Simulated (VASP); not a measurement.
# MnPt2 (P1) in VASP: single point with r2SCAN

Aim: the single point of MnPt2 with r2SCAN.

Program: VASP 6.6.1. These are calculated values, not measurements. Logs are shortened: lines on timing, memory, paths and dates and some standing lists are left out, and cuts for length are marked.

## (1) The cell of the first run

The typed cell holds 3 atoms: a = 3.708 Å, b = 3.873 Å, c = 3.791 Å, α = 90.73°, β = 89.62°, γ = 89.61°.

## (2) Single point, r2SCAN

POSCAR

```
MnPt2
1.0
    3.7074830000      0.0129440000      0.0125170000
    0.0129440000      3.8733440000     -0.0244010000
    0.0125170000     -0.0244010000      3.7911560000
Mn Pt
1 2
Direct
    0.9863410000      0.9967830000      0.0313310000
    0.9747720000      0.5331880000      0.5267610000
    0.5289430000      0.0316190000      0.5133000000
```

INCAR.step1

```
  ALGO = Normal
  EDIFF = 1E-5
  ENCUT = 440
  GGA = PE
  GGA_COMPAT = False
  ISMEAR = -1
  LASPH = True
  LCHARG = False
  LREAL = False
  LWAVE = True
  NBANDS = 24
  NELM = 120
  PREC = Accurate
  SIGMA = 0.1
```

INCAR.step2

```
  ALGO = Normal
  EDIFF = 1E-6
  ENCUT = 440
  GGA_COMPAT = False
  ISIF = 2
  ISMEAR = -1
  ISTART = 1
  LASPH = True
  LCHARG = False
  LMIXTAU = True
  LREAL = False
  LWAVE = False
  METAGGA = R2SCAN
  NBANDS = 24
  NELM = 120
  PREC = Accurate
  SIGMA = 0.1
```

KPOINTS

```
Automatic mesh
0
Gamma
  5 5 5
  0 0 0.5
```

Potentials or basis: VASP PAW PBE potentials, release 64 (Mn_pv, Pt).

On the command line:

```console
$ cat potpaw_PBE.64/Mn_pv/POTCAR potpaw_PBE.64/Pt/POTCAR > POTCAR
$ cp INCAR.step1 INCAR
$ mpirun -np 1 vasp_std > vasp.out
$ cp INCAR.step2 INCAR
$ mpirun -np 1 vasp_std > vasp.out
```

OUTCAR:

```text
EDIFF = 1E-6
   ENCUT = 440
   ISIF = 2
   ISMEAR = -1
   ISTART = 1
   LASPH = True
   LREAL = False
   METAGGA = R2SCAN
   NELM = 120
   PREC = Accurate

 ion  position               nearest neighbor table
   1  0.986  0.997  0.031-   3 2.49   3 2.61   2 2.61   2 2.62   3 2.73   2 2.78   3 2.81   2 2.84

   2  0.975  0.533  0.527-   3 2.53   3 2.56   1 2.61   1 2.62   1 2.78   3 2.82   3 2.83   1 2.84

   3  0.529  0.032  0.513-   1 2.49   2 2.53   2 2.56   1 2.61   1 2.73   1 2.81   2 2.82   2 2.83

  LATTYP: Found a triclinic cell.
 ALAT       =     5.3800513669
 B/A-ratio  =     0.6891247820
 C/A-ratio  =     1.0138263387
 COS(alpha) =     0.0002114568
 COS(beta)  =     0.5177921909
 COS(gamma) =     0.6940288952

  Lattice vectors:

 A1 = (   3.7204270000,   3.8862880000,  -0.0118840000)
 A2 = (   3.7074830000,   0.0129440000,   0.0125170000)
 A3 = (   0.0004270000,   3.8977450000,  -3.8155570000)

Analysis of symmetry for initial positions (statically):
=====================================================================
 Subroutine PRICEL returns:
 Original cell was already a primitive cell.

 Routine SETGRP: Setting up the symmetry group for a
 triclinic supercell.

 Subroutine GETGRP returns: Found  1 space group operations
 (whereof  1 operations were pure point group operations)
 out of a pool of  2 trial point group operations.

The static configuration has the point symmetry C_1 .

Analysis of symmetry for dynamics (positions and initial velocities):
=====================================================================
 Subroutine PRICEL returns:
 Original cell was already a primitive cell.

 Routine SETGRP: Setting up the symmetry group for a
 triclinic supercell.

 Subroutine GETGRP returns: Found  1 space group operations
 (whereof  1 operations were pure point group operations)
 out of a pool of  2 trial point group operations.

The dynamic configuration has the point symmetry C_1 .

 Subroutine INISYM returns: Found  1 space group operations
 (whereof  1 operations are pure point group operations),
 and found     1 'primitive' translations

----------------------------------------------------------------------------------------

[... 76 lines left out ...]
   k-points           NKPTS =     63   k-points in BZ     NKDIM =     63   number of bands    NBANDS=     24
   number of dos      NEDOS =    301   number of ions     NIONS =      3
   total plane-waves  NPLWV =  21952
   dimension x,y,z NGX =    28 NGY =   28 NGZ =   28
   dimension x,y,z NGXF=    56 NGYF=   56 NGZF=   56
   ions per type =               1   2
   NGX,Y,Z   is equivalent  to a cutoff of  12.56, 12.02, 12.28 a.u.
   NGXF,Y,Z  is equivalent  to a cutoff of  25.11, 24.03, 24.56 a.u.
 SYSTEM =  unknown system
   PREC   = accura    normal or accurate (medium, high low for compatibility)
   ISTART =      1    job   : 0-new  1-cont  2-samecut
   ICHARG =      0    charge: 1-file 2-atom 10-const
   ISPIN  =      1    spin polarized calculation?
   LNONCOLLINEAR =      F non collinear calculations
   LSORBIT =      F    spin-orbit coupling
   LASPH  =      T    aspherical Exc in radial PAW
   ENCUT  =  440.0 eV  32.34 Ry    5.69 a.u.   6.34  6.62  6.48*2*pi/ulx,y,z
   NELM   =    120;   NELMIN=  2; NELMDL=  0     # of ELM steps
   EDIFF  = 0.1E-05   stopping-criterion for ELM
   LREAL  =      F    real-space projection
[... 7 lines left out ...]
   TEBEG  =    0.0;   TEEND  =   0.0 temperature during run
   PSTRESS=    0.0 pullay stress
   NELECT =      33.0000    total number of electrons
   NUPDOWN=      -1.0000    fix difference up-down
   EMIN   =  10.00;   EMAX   =-10.00  energy-range for DOS
   EFERMI =   0.00;   METHOD = LEGACY
   ISMEAR =    -1;   SIGMA  =   0.10  broadening in eV -4-tet -1-fermi 0-gaus
   EFERMI_NEDOS =   21; number of points for ismear=-14 and -15
   IALGO  =     38    algorithm
   IMIX   =      4    mixing-type and parameters
     AMIX     =   0.40;   BMIX     =  1.00
     AMIX_MAG =   1.60;   BMIX_MAG =  1.00
  volume/ion in A,a.u.               =      18.15       122.46
  Fermi-wavevector in a.u.,A,eV,Ry     =   1.385510  2.618235 26.118265  1.919638
  Thomas-Fermi vector in A             =   2.509913
   LORBIT       =      0    0 simple, 1 ext, 2 COOP (PROOUT), +10 PAW based schemes
   METAGGA = R2SCAN    functional components
   LHFCALC =     F    Hartree Fock is set to
   AEXX    =    0.0000 exact exchange contribution
   IVDW    =     0    specifies the selected vdW correction
   LEPSILON=     F    determine dielectric tensor
   LRPA    =     F    only Hartree local field effects (RPA)
 non-spin polarized calculation
  energy-cutoff  :      440.00
  volume of cell :       54.44
 maximum number of plane-waves:      1153
 NGX is ok and might be reduce to    28
   NGX = 13   NGY = 13   NGZ = 13

 number of electron      32.9999994 magnetization

 Free energy of the ion-electron system (eV)
  ---------------------------------------------------
  ext. energy  EPLUGINS =         0.00000000
  ---------------------------------------------------
  free energy    TOTEN  =      -115.33201950 eV

  energy without entropy =     -115.07442760  energy(sigma->0) =     -115.20322355

 E-fermi :   6.9134     XC(G=0): -12.6396

 val. band max:        6.9131933323   @ k =   0.0000   0.4000   0.5000
 cond. band min:       6.9201594892   @ k =   0.2000   0.0000   0.3000
 fundamental gap:      0.0069661569
 Fermi energy:         6.9133686597

 k-point     1 :       0.0000   -0.0000    0.1000
  band No.  band energies     occupation
      1     -42.9547      2.00000
      2     -42.8589      2.00000
      3     -42.8392      2.00000
      4      -1.5791      2.00000
      5       0.9977      2.00000
      6       1.1680      2.00000
[... 637 lines left out ...]
     23      14.8717      0.00000
     24      17.1129      0.00000

 [... further k-points ...]
[... 5 lines left out ...]
  --------------------------------------------------------------------------------------
  -------------------------------------------------------------------------------------
  Total       -3.3613962     -3.1967571     -7.0928351     -0.6026567     -0.0184462     -0.2842073
  in kB      -98.9283969    -94.0829475   -208.7474282    -17.7366357     -0.5428866     -8.3644319
  external PRESSURE =    -133.9195909 kB  Pullay stress =       0.0000000 kB

 VOLUME and BASIS-vectors are now :
 -----------------------------------------------------------------------------
  energy-cutoff  :      440.00
  volume of cell :       54.44
      direct lattice vectors                 reciprocal lattice vectors
     3.707483000  0.012944000  0.012517000     0.269730963 -0.000907038 -0.000896390
     0.012944000  3.873344000 -0.024401000    -0.000907038  0.258188367  0.001664771
     0.012517000 -0.024401000  3.791156000    -0.000896390  0.001664771  0.263785463

 POSITION                                       TOTAL-FORCE (eV/Angst)
 -----------------------------------------------------------------------------------
      3.67014      3.87289      0.10680         0.287287     -0.049787     -0.065312
      3.62745      2.06498      1.99622         1.617035     -0.301836      0.062962
      1.96788      0.11679      1.95185        -1.904322      0.351624      0.002350
 -----------------------------------------------------------------------------------
    total drift:                                0.021282      0.018609      0.033216

  FREE ENERGIE OF THE ION-ELECTRON SYSTEM (eV)
  ---------------------------------------------------
  free  energy   TOTEN  =      -115.3320194995 eV

  energy  without entropy=     -115.0744276007  energy(sigma->0) =     -115.20322355
```

OUTCAR.step1:

```text
EDIFF = 1E-5
   ENCUT = 440
   GGA = PE
   ISMEAR = -1
   LASPH = True
   LREAL = False
[... 878 lines left out ...]
      3.67014      3.87289      0.10680         0.317148      0.017898     -0.123968
      3.62745      2.06498      1.99622         1.646637     -0.344477      0.089463
      1.96788      0.11679      1.95185        -1.963785      0.326579      0.034505
 -----------------------------------------------------------------------------------
    total drift:                                0.000316     -0.000453      0.000285

  FREE ENERGIE OF THE ION-ELECTRON SYSTEM (eV)
  ---------------------------------------------------
  free  energy   TOTEN  =       -19.3707896791 eV

  energy  without entropy=      -19.0966673481  energy(sigma->0) =      -19.23372851
```

Run time: 6.1 min. Hardware: 1 thread of Intel Xeon (Emerald Rapids), shared host; peak memory 0.21 GiB.

What came out:

```yaml
Free_energy: -115.3320 eV
Pressure: -13.4 GPa
Largest_force: 1.937 eV/Å
Band_gap_on_the_k_mesh: zero (an odd number of electrons rules out a gap without spin polarisation)
```

Forces on the atoms (eV/Å):
```
Mn   0.287 -0.050 -0.065
Pt   1.617 -0.302  0.063
Pt  -1.904  0.352  0.002
```

Caveat: the stress differs along the axes, from -21 to -9 GPa; the PAW data sets were made with another functional, which shifts forces and pressure a little; spin-orbit coupling is left out, which moves the levels of the heavy elements; the run has no spin polarisation. Spin polarisation is off, so any magnetic state and its effect on volume and gap are missing.
